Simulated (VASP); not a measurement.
# CoSi (P2_13) in VASP: a series of runs, part 2 of 2

VASP 6.6.1. The steps go on from the part before.

### Step 5. Single point, PBE (11.20 Å³/atom)

This run uses another cell than the first one, of 11.20 Å³/atom.

INCAR reads:

```
PREC = Accurate
ENCUT = 520
EDIFF = 1E-7
ISMEAR = 0
SIGMA = 0.1
LREAL = False
LASPH = True
NELM = 80
ALGO = Normal
ISIF = 2
LWAVE = False
LCHARG = True
GGA = PE
LELF = True
LVHAR = True
NBANDS = 36
```

KPOINTS reads:

```
Automatic mesh
0
Gamma
  8 8 8
```

POSCAR reads:

```
CoSi
1.0
    4.4747217135      0.0000000000      0.0000000000
    0.0000000000      4.4747217135      0.0000000000
    0.0000000000      0.0000000000      4.4747217135
Co Si
4 4
Direct
    0.1436093693      0.1436093693      0.1436093693
    0.3563906307      0.8563906307      0.6436093693
    0.6436093693      0.3563906307      0.8563906307
    0.8563906307      0.6436093693      0.3563906307
    0.8427832768      0.8427832768      0.8427832768
    0.6572167232      0.1572167232      0.3427832768
    0.3427832768      0.6572167232      0.1572167232
    0.1572167232      0.3427832768      0.6572167232
```

Potentials or basis: VASP PAW PBE potentials, release 64 (Co, Si).

The run is started by

```
$ cat potpaw_PBE.64/Co/POTCAR potpaw_PBE.64/Si/POTCAR > POTCAR
$ mpirun -np 1 vasp_std > vasp.out
```

OUTCAR:

```text
PREC = Accurate
   ENCUT = 520
   EDIFF = 1E-7
   ISMEAR = 0
   LREAL = False
   LASPH = True
   NELM = 80
   ISIF = 2
   GGA = PE

 ion  position               nearest neighbor table
   1  0.144  0.144  0.144-   5 2.33   6 2.35   7 2.35   8 2.35   7 2.47   8 2.47   6 2.47   3 2.75
                             4 2.75   2 2.75   2 2.75   4 2.75   3 2.75
   2  0.356  0.856  0.644-   6 2.33   5 2.35   7 2.35   8 2.35   7 2.47   8 2.47   5 2.47   1 2.75
                             1 2.75   3 2.75   3 2.75   4 2.75   4 2.75
   3  0.644  0.356  0.856-   7 2.33   6 2.35   5 2.35   8 2.35   8 2.47   6 2.47   5 2.47   1 2.75
                             4 2.75   2 2.75   2 2.75   4 2.75   1 2.75
   4  0.856  0.644  0.356-   8 2.33   6 2.35   7 2.35   5 2.35   6 2.47   5 2.47   7 2.47   1 2.75
                             3 2.75   2 2.75   1 2.75   2 2.75   3 2.75
   5  0.843  0.843  0.843-   1 2.33   2 2.35   3 2.35   4 2.35   3 2.47   4 2.47   2 2.47   6 2.77
                             7 2.77   8 2.77   6 2.77   8 2.77   7 2.77
   6  0.657  0.157  0.343-   2 2.33   1 2.35   3 2.35   4 2.35   3 2.47   4 2.47   1 2.47   8 2.77
                             5 2.77   5 2.77   7 2.77   7 2.77   8 2.77
   7  0.343  0.657  0.157-   3 2.33   2 2.35   1 2.35   4 2.35   4 2.47   2 2.47   1 2.47   8 2.77
                             5 2.77   8 2.77   6 2.77   6 2.77   5 2.77
   8  0.157  0.343  0.657-   4 2.33   2 2.35   3 2.35   1 2.35   2 2.47   1 2.47   3 2.47   7 2.77
                             5 2.77   7 2.77   5 2.77   6 2.77   6 2.77

  LATTYP: Found a simple cubic cell.
 ALAT       =     4.4747217135

  Lattice vectors:

 A1 = (   4.4747217135,   0.0000000000,   0.0000000000)
 A2 = (   0.0000000000,   4.4747217135,   0.0000000000)
 A3 = (   0.0000000000,   0.0000000000,   4.4747217135)

Analysis of symmetry for initial positions (statically):
=====================================================================
 Subroutine PRICEL returns:
 Original cell was already a primitive cell.

 Routine SETGRP: Setting up the symmetry group for a
 simple cubic supercell.

 Subroutine GETGRP returns: Found 12 space group operations
 (whereof  3 operations were pure point group operations)
 out of a pool of 48 trial point group operations.

The static configuration has the point symmetry C_3 .
 The point group associated with its full space group is T   .

Analysis of symmetry for dynamics (positions and initial velocities):
=====================================================================
 Subroutine PRICEL returns:
 Original cell was already a primitive cell.

 Routine SETGRP: Setting up the symmetry group for a
 simple cubic supercell.

 Subroutine GETGRP returns: Found 12 space group operations
 (whereof  3 operations were pure point group operations)
 out of a pool of 48 trial point group operations.

The dynamic configuration has the point symmetry C_3 .
 The point group associated with its full space group is T   .

 Subroutine INISYM returns: Found 12 space group operations
 (whereof  3 operations are pure point group operations),
 and found     1 'primitive' translations

----------------------------------------------------------------------------------------

                                     Primitive cell
[... 65 lines left out ...]
  0.125000  0.125000  0.000000     12.000000
[... 16 lines left out ...]
  0.250000  0.125000  0.125000     24.000000
  0.375000  0.125000  0.125000     24.000000
 [... further k-points ...]
   k-points           NKPTS =     45   k-points in BZ     NKDIM =     45   number of bands    NBANDS=     36
   number of dos      NEDOS =    301   number of ions     NIONS =      8
   total plane-waves  NPLWV =  46656
   dimension x,y,z NGX =    36 NGY =   36 NGZ =   36
   dimension x,y,z NGXF=    72 NGYF=   72 NGZF=   72
   ions per type =               4   4
   NGX,Y,Z   is equivalent  to a cutoff of  13.37, 13.37, 13.37 a.u.
   NGXF,Y,Z  is equivalent  to a cutoff of  26.75, 26.75, 26.75 a.u.
 SYSTEM =  unknown system
   PREC   = accura    normal or accurate (medium, high low for compatibility)
   ISTART =      0    job   : 0-new  1-cont  2-samecut
   ICHARG =      2    charge: 1-file 2-atom 10-const
   ISPIN  =      1    spin polarized calculation?
   LNONCOLLINEAR =      F non collinear calculations
   LSORBIT =      F    spin-orbit coupling
   LASPH  =      T    aspherical Exc in radial PAW
   ENCUT  =  520.0 eV  38.22 Ry    6.18 a.u.   8.32  8.32  8.32*2*pi/ulx,y,z
   NELM   =     80;   NELMIN=  2; NELMDL= -5     # of ELM steps
   EDIFF  = 0.1E-06   stopping-criterion for ELM
   LREAL  =      F    real-space projection
   EDIFFG = 0.1E-05   stopping-criterion for IOM
   NSW    =      0    number of steps for IOM
   IBRION =     -1    ionic relax: 0-MD 1-quasi-New 2-CG
   NFREE  =      0    steps in history (QN), initial steepest desc. (CG)
   ISIF   =      2    stress and relaxation
   ISYM   =      2    0-nonsym 1-usesym 2-fastsym
   POTIM  = 0.5000    time-step for ionic-motion
   TEBEG  =    0.0;   TEEND  =   0.0 temperature during run
   PSTRESS=    0.0 pullay stress
   NELECT =      52.0000    total number of electrons
   NUPDOWN=      -1.0000    fix difference up-down
   EMIN   =  10.00;   EMAX   =-10.00  energy-range for DOS
   EFERMI =   0.00;   METHOD = LEGACY
   ISMEAR =     0;   SIGMA  =   0.10  broadening in eV -4-tet -1-fermi 0-gaus
   EFERMI_NEDOS =   21; number of points for ismear=-14 and -15
   IALGO  =     38    algorithm
   IMIX   =      4    mixing-type and parameters
     AMIX     =   0.40;   BMIX     =  1.00
     AMIX_MAG =   1.60;   BMIX_MAG =  1.00
  volume/ion in A,a.u.               =      11.20        75.58
  Fermi-wavevector in a.u.,A,eV,Ry     =   1.365557  2.580529 25.371418  1.864747
  Thomas-Fermi vector in A             =   2.491775
   LORBIT       =      0    0 simple, 1 ext, 2 COOP (PROOUT), +10 PAW based schemes
   GGA     = PE    functional components
   LHFCALC =     F    Hartree Fock is set to
   AEXX    =    0.0000 exact exchange contribution
   IVDW    =     0    specifies the selected vdW correction
   LEPSILON=     F    determine dielectric tensor
   LRPA    =     F    only Hartree local field effects (RPA)
 non-spin polarized calculation
 Gauss-broadening in eV      SIGMA  =   0.10
  energy-cutoff  :      520.00
  volume of cell :       89.60
 maximum number of plane-waves:      2469
 NGX is ok and might be reduce to    36
   NGX = 17   NGY = 17   NGZ = 17

 number of electron      52.0000015 magnetization

 Free energy of the ion-electron system (eV)
  ---------------------------------------------------
  ext. energy  EPLUGINS =         0.00000000
  ---------------------------------------------------
  free energy    TOTEN  =       -54.69909396 eV

  energy without entropy =      -54.69164881  energy(sigma->0) =      -54.69537138

 E-fermi :  11.6765     XC(G=0): -12.7175

 val. band max:       11.6538943963   @ k =   0.5000   0.5000   0.3750
 cond. band min:      11.7857379532   @ k =   0.5000   0.3750   0.3750
 fundamental gap:      0.1318435569
 Fermi energy:        11.6764565254

 k-point     1 :       0.0000    0.0000    0.0000
  band No.  band energies     occupation
      1      -1.7656      2.00000
      2       3.6226      2.00000
      3       3.6226      2.00000
      4       3.6226      2.00000
      5       6.3224      2.00000
      6       6.3224      2.00000
[... 925 lines left out ...]
     35      16.3925      0.00000
     36      17.1355      0.00000

 [... further k-points ...]

------------------------ aborting loop because EDIFF is reached ----------------------------------------

  FORCE on cell =-STRESS in cart. coord.  units (eV):
  Direction    XX          YY          ZZ          XY          YZ          ZX
  --------------------------------------------------------------------------------------
  -------------------------------------------------------------------------------------
  Total       -3.4199570     -3.4199570     -3.4199570      0.0000000      0.0000000      0.0000000
  in kB      -61.1551633    -61.1551633    -61.1551633      0.0000000      0.0000000      0.0000000
  external PRESSURE =     -61.1551633 kB  Pullay stress =       0.0000000 kB

 VOLUME and BASIS-vectors are now :
 -----------------------------------------------------------------------------
  energy-cutoff  :      520.00
  volume of cell :       89.60
      direct lattice vectors                 reciprocal lattice vectors
     4.474721714  0.000000000  0.000000000     0.223477585  0.000000000  0.000000000
     0.000000000  4.474721714  0.000000000     0.000000000  0.223477585  0.000000000
     0.000000000  0.000000000  4.474721714     0.000000000  0.000000000  0.223477585

 POSITION                                       TOTAL-FORCE (eV/Angst)
 -----------------------------------------------------------------------------------
      0.64261      0.64261      0.64261         0.003429      0.003429      0.003429
      1.59475      3.83211      2.87997        -0.003429     -0.003429      0.003429
      2.87997      1.59475      3.83211         0.003429     -0.003429     -0.003429
      3.83211      2.87997      1.59475        -0.003429      0.003429     -0.003429
      3.77122      3.77122      3.77122        -0.003959     -0.003959     -0.003959
      2.94086      0.70350      1.53386         0.003959      0.003959     -0.003959
      1.53386      2.94086      0.70350        -0.003959      0.003959      0.003959
      0.70350      1.53386      2.94086         0.003959     -0.003959      0.003959
 -----------------------------------------------------------------------------------
    total drift:                               -0.000000      0.000000      0.000000

  FREE ENERGIE OF THE ION-ELECTRON SYSTEM (eV)
  ---------------------------------------------------
  free  energy   TOTEN  =       -54.6990939575 eV

  energy  without entropy=      -54.6916488071  energy(sigma->0) =      -54.69537138
```

Wall time 87 s (1 thread of Intel Xeon Platinum 8559C (Emerald Rapids), shared host); peak memory 0.26 GiB.

Results:

```yaml
Free_energy: -54.6991 eV
Pressure: -6.1 GPa
Largest_force: 0.007 eV/Å
Band_gap_on_the_k_mesh: zero (bands 26 and 27 overlap by 0.20 eV)
```

Forces in eV/Å, atoms in the order of the input:
```
Co   0.003  0.003  0.003
Co  -0.003 -0.003  0.003
Co   0.003 -0.003 -0.003
Co  -0.003  0.003 -0.003
Si  -0.004 -0.004 -0.004
Si   0.004  0.004 -0.004
Si  -0.004  0.004  0.004
Si   0.004 -0.004  0.004
```

Caveat: the cell stands under tension; the run has no spin polarisation. Spin polarisation is off, so any magnetic state and its effect on volume and gap are missing.

### Step 6. Single point, PBE (11.53 Å³/atom)

This run uses another cell than the first one, of 11.53 Å³/atom.

INCAR: that of step 5 with these lines changed.

```diff
@@ -2,3 +2,3 @@
 ENCUT = 520
-EDIFF = 1E-7
+EDIFF = 1E-6
 ISMEAR = 0
@@ -7,3 +7,3 @@
 LASPH = True
-NELM = 80
+NELM = 100
 ALGO = Normal
```

KPOINTS is that of step 5.

POSCAR reads:

```
CoSi
1.0
    4.5177505234      0.0000000000      0.0000000000
    0.0000000000      4.5177505234      0.0000000000
    0.0000000000      0.0000000000      4.5177505234
Co Si
4 4
Direct
    0.1416903614      0.1416903614      0.1416903614
    0.3583096386      0.8583096386      0.6416903614
    0.6416903614      0.3583096386      0.8583096386
    0.8583096386      0.6416903614      0.3583096386
    0.8422442848      0.8422442848      0.8422442848
    0.6577557152      0.1577557152      0.3422442848
    0.3422442848      0.6577557152      0.1577557152
    0.1577557152      0.3422442848      0.6577557152
```

Potentials or basis: VASP PAW PBE potentials, release 64 (Co, Si).

The run is started by

```
$ cat potpaw_PBE.64/Co/POTCAR potpaw_PBE.64/Si/POTCAR > POTCAR
$ mpirun -np 1 vasp_std > vasp.out
```

It took 95 s on 1 thread of Intel Xeon Platinum 8559C (Emerald Rapids), shared host; peak memory 0.26 GiB.

Results (log left out):

- Free energy: -54.5575 eV
- Pressure: -11.1 GPa
- Largest force: 0.011 eV/Å
- Band gap on the k mesh: zero (bands 26 and 27 overlap by 0.19 eV)

Forces in eV/Å, atoms in the order of the input:
```
Co   0.006  0.006  0.006
Co  -0.006 -0.006  0.006
Co   0.006 -0.006 -0.006
Co  -0.006  0.006 -0.006
Si  -0.007 -0.007 -0.007
Si   0.007  0.007 -0.007
Si  -0.007  0.007  0.007
Si   0.007 -0.007  0.007
```

Levels at points of the mesh, in eV from the Fermi level:
| k point | band 22 | band 23 | band 24 | band 25 | band 26 | band 27 | band 28 | band 29 | band 30 | band 31 |
| --- | --- | --- | --- | --- | --- | --- | --- | --- | --- | --- |
| (0.00, 0.00, 0.00) | -0.85 | -0.73 | -0.73 | -0.03 | -0.03 | -0.03 | 2.22 | 2.22 | 2.22 | 2.74 |
| (0.50, 0.00, 0.00) | -0.98 | -0.63 | -0.63 | -0.45 | -0.45 | 0.92 | 0.92 | 1.28 | 1.28 | 4.01 |
| (0.50, 0.50, 0.00) | -1.40 | -0.95 | -0.95 | -0.04 | -0.04 | 0.49 | 0.49 | 1.77 | 1.77 | 2.29 |
| (0.50, 0.50, 0.50) | -1.13 | -1.13 | -1.13 | -0.22 | -0.22 | -0.22 | -0.22 | 4.98 | 4.98 | 4.98 |

Caveat: the cell stands under tension; the run has no spin polarisation. Spin polarisation is off, so any magnetic state and its effect on volume and gap are missing.

### Step 7. Overview

```tsv
cell	gap on the mesh (eV)	pressure (GPa)	largest force (eV/Å)
a = 4.340 Å, 8 atoms, atomic positions A	none	15.6	-
a = 4.386 Å, 8 atoms, atomic positions A	none	7.1	0.01
a = 4.431 Å, 8 atoms, atomic positions B	none	-0.1	-
a = 4.475 Å, 8 atoms, atomic positions C	none	-6.1	0.01
a = 4.518 Å, 8 atoms, atomic positions D	none	-11.1	0.01
```

Alike in all rows: task single point; level PBE; potentials or basis VASP PAW PBE potentials, release 64 (Co, Si); no spin polarisation; k mesh 8 × 8 × 8; cutoff (eV) 520; smearing gaussian 0.1 eV.

Caveats: the run has no spin polarisation; the cell stands under pressure (at least some runs); the cell stands under tension (at least some runs).

Total energies depend on the potentials used, so only differences within one code and one set of settings carry meaning.
